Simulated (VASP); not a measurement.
Here is a VASP 6.6.1 calculation.

The input INCAR:

```
ALGO = Normal
EDIFF = 1E-6
ENCUT = 520
GGA = PE
GGA_COMPAT = F
ISIF = 2
ISMEAR = -1
LASPH = T
LCHARG = F
LORBIT = 11
LORBMOM = T
LREAL = F
LSORBIT = T
LWAVE = F
MAGMOM = 0 0 0
NBANDS = 18
NELM = 150
PREC = Accurate
SIGMA = 0.05
```

File KPOINTS:

```
k-points
0
Gamma
  13 13 13
```

The input POSCAR:

```
I
1.0
    3.4635816557      0.0000000000      0.0000000000
    0.0000000000      3.4635816557      0.0000000000
    0.0000000000      0.0000000000      3.4635816557
I
1
Direct
    0.0000000000      0.0000000000      0.0000000000
```

Potentials or basis: VASP PAW PBE potentials, release 64 (I).

Launch:

```sh
$ cat potpaw_PBE.64/I/POTCAR > POTCAR
$ mpirun -np 1 vasp_ncl > vasp.out
```

(1) Predict the pressure.

(2) Predict the net moment.

Results:

(1) 0.5 GPa.

(2) 0.00 μB per cell.

Cost: the PBE single point with spin-orbit coupling behind this needed 2 min on one MPI rank of Intel Xeon 8481C. The host was shared, so the time is rough.
